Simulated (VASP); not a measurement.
# SrCl2 (Fm-3m) in VASP: notebook, part 2 of 2

VASP 6.6.1.

### 4 Relaxation of cell and atoms, PBE

This run uses another cell than the first one, of 28.30 Å³/atom.

INCAR

```
SYSTEM = SrCl2
ALGO     = Normal         ! electronic algorithm
EDIFF    = 1E-7           ! SCF threshold, eV
EDIFFG   = -0.02          ! ionic threshold
ENCUT    = 500            ! plane-wave cutoff, eV
GGA      = PE             ! functional
GGA_COMPAT= .False.      
IBRION   = 2              ! ionic algorithm
ISIF     = 3              ! what is computed and relaxed
ISMEAR   = 0              ! smearing method
LASPH    = .True.         ! aspherical terms in the spheres
LCHARG   = .False.        ! write CHGCAR
LREAL    = .False.        ! projectors in reciprocal space
LWAVE    = .False.        ! write WAVECAR
NELM     = 120            ! most SCF steps
NELMIN   = 4            
NSW      = 80             ! ionic steps
PREC     = Accurate       ! precision mode
SIGMA    = 0.01           ! smearing width, eV
```

KPOINTS

```
k-points
0
Gamma
  4 4 4
  0 0 0
```

POSCAR

```
SrCl2
1.0
    0.0000000000      3.4883500000      3.4883500000
    3.4883500000      0.0000000000      3.4883500000
    3.4883500000      3.4883500000      0.0000000000
Sr Cl
1 2
Direct
    0.0000000000      0.0000000000      0.0000000000
    0.2500000000      0.2500000000      0.2500000000
    0.7500000000      0.7500000000      0.7500000000
```

Potentials or basis: VASP PAW PBE potentials, release 64 (Sr_sv, Cl).

Command:

```console
cat potpaw_PBE.64/Sr_sv/POTCAR potpaw_PBE.64/Cl/POTCAR > POTCAR
mpirun -np 1 vasp_std > vasp.out
```

OUTCAR:

```text
SYSTEM = SrCl2
   EDIFF = 1E-7
   EDIFFG = -0.02
   ENCUT = 500
   GGA = PE
   IBRION = 2
   ISIF = 3
   ISMEAR = 0
   LASPH = .True.
   LREAL = .False.
   NELM = 120
   NELMIN = 4
   NSW = 80
   PREC = Accurate

 ion  position               nearest neighbor table
   1  0.000  0.000  0.000-   3 3.02   3 3.02   3 3.02   2 3.02   3 3.02   2 3.02   2 3.02   2 3.02

   2  0.250  0.250  0.250-   1 3.02   1 3.02   1 3.02   1 3.02
   3  0.750  0.750  0.750-   1 3.02   1 3.02   1 3.02   1 3.02

  LATTYP: Found a face centered cubic cell.
 ALAT       =     6.9767000000

  Lattice vectors:

 A1 = (   0.0000000000,   3.4883500000,   3.4883500000)
 A2 = (   3.4883500000,   0.0000000000,   3.4883500000)
 A3 = (   3.4883500000,   3.4883500000,   0.0000000000)

Analysis of symmetry for initial positions (statically):
=====================================================================
 Subroutine PRICEL returns:
 Original cell was already a primitive cell.

 Routine SETGRP: Setting up the symmetry group for a
 face centered cubic supercell.

 Subroutine GETGRP returns: Found 48 space group operations
 (whereof 48 operations were pure point group operations)
 out of a pool of 48 trial point group operations.

The static configuration has the point symmetry O_h .

Analysis of symmetry for dynamics (positions and initial velocities):
=====================================================================
 Subroutine PRICEL returns:
 Original cell was already a primitive cell.

 Routine SETGRP: Setting up the symmetry group for a
 face centered cubic supercell.

 Subroutine GETGRP returns: Found 48 space group operations
 (whereof 48 operations were pure point group operations)
 out of a pool of 48 trial point group operations.

The dynamic configuration has the point symmetry O_h .

 Subroutine INISYM returns: Found 48 space group operations
 (whereof 48 operations are pure point group operations),
 and found     1 'primitive' translations

----------------------------------------------------------------------------------------

                                     Primitive cell

  volume of cell :      84.8966

  direct lattice vectors                    reciprocal lattice vectors
     0.000000000  3.488350000  3.488350000    -0.143334241  0.143334241  0.143334241
     3.488350000  0.000000000  3.488350000     0.143334241 -0.143334241  0.143334241
     3.488350000  3.488350000  0.000000000     0.143334241  0.143334241 -0.143334241

  length of vectors
     4.933271880  4.933271880  4.933271880     0.248262188  0.248262188  0.248262188

  position of ions in fractional coordinates (direct lattice)
     0.000000000  0.000000000  0.000000000
     0.250000000  0.250000000  0.250000000
     0.750000000  0.750000000  0.750000000

  ion indices of the primitive-cell ions
   primitive index   ion index
                 1           1
                 2           2
                 3           3

[... 86 lines left out ...]
 non-spin polarized calculation
 Gauss-broadening in eV      SIGMA  =   0.01
  energy-cutoff  :      500.00
  volume of cell :       84.90
 maximum number of plane-waves:      2180
   NGX = 17   NGY = 17   NGZ = 17

--------------------------------------- Ionic step        1  -------------------------------------------

 number of electron      24.0000003 magnetization

 Free energy of the ion-electron system (eV)
  ---------------------------------------------------
  ext. energy  EPLUGINS =         0.00000000
  ---------------------------------------------------
  free energy    TOTEN  =       -12.78195206 eV

  energy without entropy =      -12.78195206  energy(sigma->0) =      -12.78195206

------------------------ aborting loop because EDIFF is reached ----------------------------------------

  FORCE on cell =-STRESS in cart. coord.  units (eV):
  Direction    XX          YY          ZZ          XY          YZ          ZX
  --------------------------------------------------------------------------------------
  -------------------------------------------------------------------------------------
  Total        0.5598250      0.5598250      0.5598250     -0.0000000     -0.0000000      0.0000000
  in kB       10.5650787     10.5650787     10.5650787     -0.0000000     -0.0000000      0.0000000
  external PRESSURE =      10.5650787 kB  Pullay stress =       0.0000000 kB

 VOLUME and BASIS-vectors are now :
 -----------------------------------------------------------------------------
  energy-cutoff  :      500.00
  volume of cell :       84.90
      direct lattice vectors                 reciprocal lattice vectors
     0.000000000  3.488350000  3.488350000    -0.143334241  0.143334241  0.143334241
     3.488350000  0.000000000  3.488350000     0.143334241 -0.143334241  0.143334241
     3.488350000  3.488350000  0.000000000     0.143334241  0.143334241 -0.143334241

 POSITION                                       TOTAL-FORCE (eV/Angst)
 -----------------------------------------------------------------------------------
      0.00000      0.00000      0.00000        -0.000000     -0.000000     -0.000000
      1.74418      1.74418      1.74418        -0.000000     -0.000000     -0.000000
      5.23252      5.23252      5.23252         0.000000      0.000000      0.000000
 -----------------------------------------------------------------------------------
    total drift:                                0.000000      0.000000      0.000000

  FREE ENERGIE OF THE ION-ELECTRON SYSTEM (eV)
  ---------------------------------------------------
  free  energy   TOTEN  =       -12.7819520582 eV

  energy  without entropy=      -12.7819520582  energy(sigma->0) =      -12.78195206

--------------------------------------- Ionic step        2  -------------------------------------------

 number of electron      24.0000002 magnetization

 Free energy of the ion-electron system (eV)
  ---------------------------------------------------
  ext. energy  EPLUGINS =         0.00000000
  ---------------------------------------------------
  free energy    TOTEN  =       -12.78996994 eV

  energy without entropy =      -12.78996994  energy(sigma->0) =      -12.78996994

 E-fermi :   0.0647     XC(G=0):  -8.1678

 val. band max:       -0.0206097672   @ k =   0.5000   0.5000   0.0000
 cond. band min:       5.2134219901   @ k =   0.0000   0.0000   0.0000
 fundamental gap:      5.2340317573
 Fermi energy:         0.0646660741

 k-point     1 :       0.0000    0.0000    0.0000
  band No.  band energies     occupation
      1     -32.9978      2.00000
      2     -14.9777      2.00000
      3     -14.9777      2.00000
      4     -14.9777      2.00000
      5     -13.2445      2.00000
      6     -12.4481      2.00000
[... 129 lines left out ...]
      3     -15.1436      2.00000
      4     -15.0065      2.00000
      5     -12.6445      2.00000
      6     -12.6445      2.00000
[... 8 lines left out ...]
     15       7.1273      0.00000
     16       7.1273      0.00000

------------------------ aborting loop because EDIFF is reached ----------------------------------------

  FORCE on cell =-STRESS in cart. coord.  units (eV):
  Direction    XX          YY          ZZ          XY          YZ          ZX
  --------------------------------------------------------------------------------------
  -------------------------------------------------------------------------------------
  Total        0.0408344      0.0408344      0.0408344      0.0000000      0.0000000      0.0000000
  in kB        0.7501884      0.7501884      0.7501884      0.0000000      0.0000000      0.0000000
  external PRESSURE =       0.7501884 kB  Pullay stress =       0.0000000 kB

 VOLUME and BASIS-vectors are now :
 -----------------------------------------------------------------------------
  energy-cutoff  :      500.00
  volume of cell :       87.21
      direct lattice vectors                 reciprocal lattice vectors
    -0.000000000  3.519753807  3.519753807    -0.142055390  0.142055390  0.142055390
     3.519753807  0.000000000  3.519753807     0.142055390 -0.142055390  0.142055390
     3.519753807  3.519753807  0.000000000     0.142055390  0.142055390 -0.142055390

 POSITION                                       TOTAL-FORCE (eV/Angst)
 -----------------------------------------------------------------------------------
      3.51975      7.03951      3.51975        -0.000000     -0.000000     -0.000000
      1.75988      1.75988      1.75988        -0.000000     -0.000000     -0.000000
      5.27963      5.27963      5.27963         0.000000      0.000000      0.000000
 -----------------------------------------------------------------------------------
    total drift:                                0.000000      0.000000      0.000000

  FREE ENERGIE OF THE ION-ELECTRON SYSTEM (eV)
  ---------------------------------------------------
  free  energy   TOTEN  =       -12.7899699392 eV

  energy  without entropy=      -12.7899699392  energy(sigma->0) =      -12.78996994

 reached required accuracy - stopping structural energy minimisation
```

Run time: 19 s. Hardware: 1 thread of Intel Xeon 8481C, shared host; peak memory 0.21 GiB.

What came out:

```
Free energy                           : -12.7900 eV
Relaxed volume                        : 29.07 Å³/atom
Relaxed cell                          : a = 4.978 Å, b = 4.978 Å, c = 4.978 Å, α = 60.00°, β = 60.00°, γ = 60.00°
Space group after relaxing (to 0.1 Å) : Fm-3m (No. 225)
Energy gained by relaxing             : 2.7 meV/atom
Ionic steps                           : 2
Pressure after relaxing               : 0.1 GPa
Band gap on the k mesh                : 5.23 eV (least direct gap 5.51 eV)
```

The path:
```
step  energy change (eV)  largest force (eV/Å)  pressure (GPa)  volume (Å³)
   1              0.0000                0.0000            1.06        84.90
   2             -0.0080                0.0000            0.08        87.21
```

Final structure:
```xyz
3
Lattice="0.0000 3.5198 3.5198 3.5198 0.0000 3.5198 3.5198 3.5198 0.0000" Properties=species:S:1:pos:R:3 pbc="T T T"
Sr    3.5198    7.0395    3.5198
Cl    1.7599    1.7599    1.7599
Cl    5.2796    5.2796    5.2796
```

A k mesh can miss the band edges. PBE gaps usually lie below the measured ones, often by a third to a half.

### 5 Summary

| task | level | potentials or basis | cell | gap on the mesh (eV) | pressure (GPa) |
| --- | --- | --- | --- | --- | --- |
| single point | LDA | VASP PAW LDA potentials, release 64 (Sr_sv, Cl) | a = 4.807 Å, angles 60.0°, 3 atoms | 5.09 | 0.2 |
| single point | PBE | VASP PAW PBE potentials, release 64 (Sr_sv, Cl) | a = 4.977 Å, angles 60.0°, 3 atoms | 5.24 | 0.1 |
| relaxation of cell and atoms | PBE | VASP PAW PBE potentials, release 64 (Sr_sv, Cl) | relaxed from a = 4.933 Å, angles 60.0°, 3 atoms | 5.23 | 0.1 |

Alike in all rows: no spin polarisation; k mesh 4 × 4 × 4; cutoff (eV) 500; smearing gaussian 0.01 eV.

Total energies depend on the potentials used, so only differences within one code and one set of settings carry meaning.
